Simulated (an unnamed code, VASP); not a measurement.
In in VASP and in the unnamed code

```xyz
2
Lattice="0.0000 3.1432 3.1432 3.1432 0.0000 3.1432 3.1432 3.1432 0.0000" Properties=species:S:1:pos:R:3 pbc="T T T"
In    0.7858    0.7858    0.7858
In    5.5007    5.5007    5.5007
```

Alike in both runs: task single point; functional LDA; k mesh 10 × 10 × 10; occupations fermi-dirac, width 0.1 eV; no spin polarisation.

|  | VASP | unnamed code |
| --- | --- | --- |
| version | VASP 6.6.1 | unnamed code |
| potentials or method | VASP PAW LDA potentials, release 64 (In_d), cutoff 520 eV | plane waves (420 eV) with PAW, scalar-relativistic |
| valence electrons in the cell | 26 | 26 |

VASP gave:

```
pressure (GPa) : 3.4
```

Task: Which values does the unnamed code return?

Result: Pressure (GPa): 3.3.

LDA's correlation is that of Perdew and Zunger in VASP and of Perdew and Wang (1992) in the unnamed code.
